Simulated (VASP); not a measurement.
# ZrTa3Ge4 (Pm-3m) in VASP: single point with PBE

Aim: the single point of ZrTa3Ge4 with PBE.

Program: VASP 6.6.1. These are calculated values, not measurements. Logs are shortened: lines on timing, memory, paths and dates and some standing lists are left out, and cuts for length are marked.

### 1 The cell of the first run

It takes space group Pm-3m (No. 221, cubic). Conventional cell: a = 5.302 Å, b = 5.302 Å, c = 5.302 Å, α = 90.00°, β = 90.00°, γ = 90.00°. Zr (site symmetry m-3m) has 6 Ge at 2.65 Å within 3.5 Å. Ta (site symmetry 4/mmm) has 6 Ge at 2.65 Å within 3.5 Å. Ge (site symmetry 4/mmm) has 2 Zr at 2.65 Å and 4 Ta at 2.65 Å within 3.5 Å. Ge (site symmetry m-3m) has 6 Ta at 2.65 Å within 3.5 Å.

The cell was generated, and may not be a known phase.

### 2 Single point, PBE

The input, INCAR:

```
SYSTEM = ZrTa3Ge4
ALGO     = Normal         ! electronic algorithm
EDIFF    = 1E-6           ! SCF threshold, eV
ENCUT    = 500            ! plane-wave cutoff, eV
GGA      = PE             ! functional
GGA_COMPAT= .FALSE.      
ISIF     = 2              ! what is computed and relaxed
ISMEAR   = 0              ! smearing method
LASPH    = .TRUE.         ! aspherical terms in the spheres
LCHARG   = .FALSE.        ! write CHGCAR
LREAL    = .FALSE.        ! projectors in reciprocal space
LWAVE    = .FALSE.        ! write WAVECAR
NBANDS   = 60             ! bands
NELM     = 120            ! most SCF steps
PREC     = Accurate       ! precision mode
SIGMA    = 0.2            ! smearing width, eV
```

The input, KPOINTS:

```
k-points
0
G
  3 3 3
  0 0 0
```

The input, POSCAR:

```
ZrTa3Ge4
1.0
    5.3024746370      0.0000000000      0.0000000000
    0.0000000000      5.3024746370      0.0000000000
    0.0000000000      0.0000000000      5.3024746370
Zr Ta Ge
1 3 4
Direct
    0.0000000000      0.0000000000      0.0000000000
    0.0000000000      0.5000000000      0.5000000000
    0.5000000000      0.0000000000      0.5000000000
    0.5000000000      0.5000000000      0.0000000000
    0.5000000000      0.0000000000      0.0000000000
    0.5000000000      0.5000000000      0.5000000000
    0.0000000000      0.0000000000      0.5000000000
    0.0000000000      0.5000000000      0.0000000000
```

Potentials or basis: VASP PAW PBE potentials, release 64 (Zr_sv, Ta_pv, Ge_d).

Started as:

```bash
$ cat potpaw_PBE.64/Zr_sv/POTCAR potpaw_PBE.64/Ta_pv/POTCAR potpaw_PBE.64/Ge_d/POTCAR > POTCAR
$ mpirun -np 1 vasp_std > vasp.out
```

OUTCAR:

```text
SYSTEM = ZrTa3Ge4
   EDIFF = 1E-6
   ENCUT = 500
   GGA = PE
   ISIF = 2
   ISMEAR = 0
   LASPH = .TRUE.
   LREAL = .FALSE.
   NELM = 120
   PREC = Accurate

 ion  position               nearest neighbor table
   1  0.000  0.000  0.000-   5 2.65   7 2.65   8 2.65   7 2.65   8 2.65   5 2.65   2 3.75   3 3.75
                             2 3.75   2 3.75   4 3.75   3 3.75   2 3.75   3 3.75   4 3.75   4 3.75
   2  0.000  0.500  0.500-   6 2.65   7 2.65   8 2.65   8 2.65   7 2.65   6 2.65   1 3.75   1 3.75
                             1 3.75   1 3.75
   3  0.500  0.000  0.500-   5 2.65   6 2.65   7 2.65   5 2.65   6 2.65   7 2.65   1 3.75   1 3.75
                             1 3.75   1 3.75
   4  0.500  0.500  0.000-   5 2.65   6 2.65   8 2.65   6 2.65   5 2.65   8 2.65   1 3.75   1 3.75
                             1 3.75   1 3.75
   5  0.500  0.000  0.000-   1 2.65   3 2.65   4 2.65   3 2.65   4 2.65   1 2.65
   6  0.500  0.500  0.500-   2 2.65   3 2.65   4 2.65   4 2.65   3 2.65   2 2.65
   7  0.000  0.000  0.500-   1 2.65   2 2.65   3 2.65   1 2.65   2 2.65   3 2.65
   8  0.000  0.500  0.000-   1 2.65   2 2.65   4 2.65   2 2.65   1 2.65   4 2.65

  LATTYP: Found a simple cubic cell.
 ALAT       =     5.3024746370

  Lattice vectors:

 A1 = (   5.3024746370,   0.0000000000,   0.0000000000)
 A2 = (   0.0000000000,   5.3024746370,   0.0000000000)
 A3 = (   0.0000000000,   0.0000000000,   5.3024746370)

Analysis of symmetry for initial positions (statically):
=====================================================================
 Subroutine PRICEL returns:
 Original cell was already a primitive cell.

 Routine SETGRP: Setting up the symmetry group for a
 simple cubic supercell.

 Subroutine GETGRP returns: Found 48 space group operations
 (whereof 48 operations were pure point group operations)
 out of a pool of 48 trial point group operations.

The static configuration has the point symmetry O_h .

Analysis of symmetry for dynamics (positions and initial velocities):
=====================================================================
 Subroutine PRICEL returns:
 Original cell was already a primitive cell.

 Routine SETGRP: Setting up the symmetry group for a
 simple cubic supercell.

 Subroutine GETGRP returns: Found 48 space group operations
 (whereof 48 operations were pure point group operations)
 out of a pool of 48 trial point group operations.

The dynamic configuration has the point symmetry O_h .

 Subroutine INISYM returns: Found 48 space group operations
 (whereof 48 operations are pure point group operations),
 and found     1 'primitive' translations

----------------------------------------------------------------------------------------

                                     Primitive cell

  volume of cell :     149.0856

  direct lattice vectors                    reciprocal lattice vectors
     5.302474637  0.000000000  0.000000000     0.188591190  0.000000000  0.000000000
     0.000000000  5.302474637  0.000000000     0.000000000  0.188591190  0.000000000
     0.000000000  0.000000000  5.302474637     0.000000000  0.000000000  0.188591190

  length of vectors
     5.302474637  5.302474637  5.302474637     0.188591190  0.188591190  0.188591190

  position of ions in fractional coordinates (direct lattice)
     0.000000000  0.000000000  0.000000000
     0.000000000  0.500000000  0.500000000
     0.500000000  0.000000000  0.500000000
     0.500000000  0.500000000  0.000000000
     0.500000000  0.000000000  0.000000000
     0.500000000  0.500000000  0.500000000
     0.000000000  0.000000000  0.500000000
     0.000000000  0.500000000  0.000000000

  ion indices of the primitive-cell ions
   primitive index   ion index
                 1           1
                 2           2
                 3           3
                 4           4
                 5           5
                 6           6
                 7           7
                 8           8

----------------------------------------------------------------------------------------

 KPOINTS: k-points

Automatic generation of k-mesh.
 Grid dimensions read from file:
 generate k-points for:    3    3    3

 Generating k-lattice:

  Cartesian coordinates                     Fractional coordinates (reciprocal lattice)
     0.062863730  0.000000000  0.000000000     0.333333333  0.000000000  0.000000000
     0.000000000  0.062863730  0.000000000     0.000000000  0.333333333  0.000000000
     0.000000000  0.000000000  0.062863730     0.000000000  0.000000000  0.333333333

  Length of vectors
     0.062863730  0.062863730  0.062863730

  Shift w.r.t. Gamma in fractional coordinates (k-lattice)
     0.000000000  0.000000000  0.000000000

 Subroutine IBZKPT returns following result:
 ===========================================

 Found      4 irreducible k-points:

 Following reciprocal coordinates:
            Coordinates               Weight
  0.000000  0.000000  0.000000      1.000000
  0.333333  0.000000  0.000000      6.000000
  0.333333  0.333333  0.000000     12.000000
  0.333333  0.333333  0.333333      8.000000
   k-points           NKPTS =      4   k-points in BZ     NKDIM =      4   number of bands    NBANDS=     60
   number of dos      NEDOS =    301   number of ions     NIONS =      8
   total plane-waves  NPLWV =  64000
   dimension x,y,z NGX =    40 NGY =   40 NGZ =   40
   dimension x,y,z NGXF=    80 NGYF=   80 NGZF=   80
   ions per type =               1   3   4
   NGX,Y,Z   is equivalent  to a cutoff of  12.54, 12.54, 12.54 a.u.
   NGXF,Y,Z  is equivalent  to a cutoff of  25.08, 25.08, 25.08 a.u.
 SYSTEM =  ZrTa3Ge4
   PREC   = accura    normal or accurate (medium, high low for compatibility)
   ISTART =      0    job   : 0-new  1-cont  2-samecut
   ICHARG =      2    charge: 1-file 2-atom 10-const
   ISPIN  =      1    spin polarized calculation?
   LNONCOLLINEAR =      F non collinear calculations
   LSORBIT =      F    spin-orbit coupling
   LASPH  =      T    aspherical Exc in radial PAW
   ENCUT  =  500.0 eV  36.75 Ry    6.06 a.u.   9.67  9.67  9.67*2*pi/ulx,y,z
   NELM   =    120;   NELMIN=  2; NELMDL= -5     # of ELM steps
   EDIFF  = 0.1E-05   stopping-criterion for ELM
   LREAL  =      F    real-space projection
   EDIFFG = 0.1E-04   stopping-criterion for IOM
   NSW    =      0    number of steps for IOM
   IBRION =     -1    ionic relax: 0-MD 1-quasi-New 2-CG
   NFREE  =      0    steps in history (QN), initial steepest desc. (CG)
   ISIF   =      2    stress and relaxation
   ISYM   =      2    0-nonsym 1-usesym 2-fastsym
   POTIM  = 0.5000    time-step for ionic-motion
   TEBEG  =    0.0;   TEEND  =   0.0 temperature during run
   PSTRESS=    0.0 pullay stress
   NELECT =     101.0000    total number of electrons
   NUPDOWN=      -1.0000    fix difference up-down
   EMIN   =  10.00;   EMAX   =-10.00  energy-range for DOS
   EFERMI =   0.00;   METHOD = LEGACY
   ISMEAR =     0;   SIGMA  =   0.20  broadening in eV -4-tet -1-fermi 0-gaus
   EFERMI_NEDOS =   21; number of points for ismear=-14 and -15
   IALGO  =     38    algorithm
   IMIX   =      4    mixing-type and parameters
     AMIX     =   0.40;   BMIX     =  1.00
     AMIX_MAG =   1.60;   BMIX_MAG =  1.00
  volume/ion in A,a.u.               =      18.64       125.76
  Fermi-wavevector in a.u.,A,eV,Ry     =   1.437816  2.717079 28.127532  2.067315
  Thomas-Fermi vector in A             =   2.556852
   LORBIT       =      0    0 simple, 1 ext, 2 COOP (PROOUT), +10 PAW based schemes
   GGA     = PE    functional components
   LHFCALC =     F    Hartree Fock is set to
   AEXX    =    0.0000 exact exchange contribution
   IVDW    =     0    specifies the selected vdW correction
   LEPSILON=     F    determine dielectric tensor
   LRPA    =     F    only Hartree local field effects (RPA)
 non-spin polarized calculation
 Gauss-broadening in eV      SIGMA  =   0.20
  energy-cutoff  :      500.00
  volume of cell :      149.09
 maximum number of plane-waves:      3812
 NGX is ok and might be reduce to    40

 number of electron     100.9999980 magnetization

 Free energy of the ion-electron system (eV)
  ---------------------------------------------------
  ext. energy  EPLUGINS =         0.00000000
  ---------------------------------------------------
  free energy    TOTEN  =       -62.66916990 eV

  energy without entropy =      -62.55518399  energy(sigma->0) =      -62.61217695

 E-fermi :   7.4726     XC(G=0): -11.8003

 val. band max:        7.4566286027   @ k =   0.3333   0.0000   0.0000
 cond. band min:       7.6400343344   @ k =   0.3333   0.3333   0.0000
 fundamental gap:      0.1834057317
 Fermi energy:         7.4726104445

 k-point     1 :       0.0000    0.0000    0.0000
  band No.  band energies     occupation
      1     -41.9573      2.00000
      2     -28.0780      2.00000
      3     -28.0780      2.00000
      4     -28.0780      2.00000
      5     -27.9905      2.00000
      6     -27.9905      2.00000
[... 52 lines left out ...]
     59       9.1438      0.00000
     60       9.4137      0.00000

 k-point     2 :       0.3333    0.0000    0.0000
  band No.  band energies     occupation
      1     -41.9570      2.00000
      2     -28.0729      2.00000
      3     -28.0729      2.00000
      4     -28.0722      2.00000
      5     -27.9997      2.00000
      6     -27.9950      2.00000
[... 52 lines left out ...]
     59       9.3099      0.00000
     60       9.3101      0.00000

 k-point     3 :       0.3333    0.3333    0.0000
  band No.  band energies     occupation
      1     -41.9568      2.00000
      2     -28.0926      2.00000
      3     -28.0676      2.00000
      4     -28.0491      2.00000
      5     -28.0215      2.00000
      6     -27.9980      2.00000
[... 52 lines left out ...]
     59       9.5741      0.00000
     60       9.8042      0.00000

 k-point     4 :       0.3333    0.3333    0.3333
  band No.  band energies     occupation
      1     -41.9565      2.00000
      2     -28.1137      2.00000
      3     -28.0471      2.00000
      4     -28.0471      2.00000
      5     -28.0225      2.00000
      6     -28.0210      2.00000
[... 52 lines left out ...]
     59       9.3472      0.00000
     60       9.3473      0.00000

------------------------ aborting loop because EDIFF is reached ----------------------------------------

  FORCE on cell =-STRESS in cart. coord.  units (eV):
  Direction    XX          YY          ZZ          XY          YZ          ZX
  --------------------------------------------------------------------------------------
  -------------------------------------------------------------------------------------
  Total        0.1348037      0.1348037      0.1348037     -0.0000000     -0.0000000     -0.0000000
  in kB        1.4486938      1.4486938      1.4486938     -0.0000000     -0.0000000     -0.0000000
  external PRESSURE =       1.4486938 kB  Pullay stress =       0.0000000 kB

 VOLUME and BASIS-vectors are now :
 -----------------------------------------------------------------------------
  energy-cutoff  :      500.00
  volume of cell :      149.09
      direct lattice vectors                 reciprocal lattice vectors
     5.302474637  0.000000000  0.000000000     0.188591190  0.000000000  0.000000000
     0.000000000  5.302474637  0.000000000     0.000000000  0.188591190  0.000000000
     0.000000000  0.000000000  5.302474637     0.000000000  0.000000000  0.188591190

 POSITION                                       TOTAL-FORCE (eV/Angst)
 -----------------------------------------------------------------------------------
      0.00000      0.00000      0.00000         0.000000      0.000000      0.000000
      0.00000      2.65124      2.65124         0.000000      0.000000      0.000000
      2.65124      0.00000      2.65124         0.000000      0.000000      0.000000
      2.65124      2.65124      0.00000         0.000000      0.000000      0.000000
      2.65124      0.00000      0.00000         0.000000      0.000000      0.000000
      2.65124      2.65124      2.65124         0.000000      0.000000      0.000000
      0.00000      0.00000      2.65124         0.000000      0.000000      0.000000
      0.00000      2.65124      0.00000         0.000000      0.000000      0.000000
 -----------------------------------------------------------------------------------
    total drift:                               -0.000000      0.000000     -0.000000

  FREE ENERGIE OF THE ION-ELECTRON SYSTEM (eV)
  ---------------------------------------------------
  free  energy   TOTEN  =       -62.6691699019 eV

  energy  without entropy=      -62.5551839900  energy(sigma->0) =      -62.61217695
```

Wall time 98 s (1 thread of Intel Xeon 8481C, shared host); peak memory 0.25 GiB.

What came out:

```yaml
Free_energy: -62.6692 eV
Pressure: 0.1 GPa
Band_gap_on_the_k_mesh: zero (an odd number of electrons rules out a gap without spin polarisation)
```

Levels at points of the mesh, in eV from the Fermi level:
| k point | band 48 | band 49 | band 50 | band 51 | band 52 | band 53 | band 54 | band 55 |
| --- | --- | --- | --- | --- | --- | --- | --- | --- |
| (0.00, 0.00, 0.00) | -0.65 | -0.65 | -0.43 | -0.43 | -0.43 | -0.22 | -0.22 | 0.72 |

Caveat: the k points lie up to 0.39 Å⁻¹ apart, too coarse for converged energies and pressures of a metal; spin-orbit coupling is left out, which moves the levels of the heavy elements; an odd number of electrons without spin polarisation forces a metal; a magnetic or distorted state may lie lower.

The gap in the log of VASP goes by the Fermi energy; the results here count the filled bands.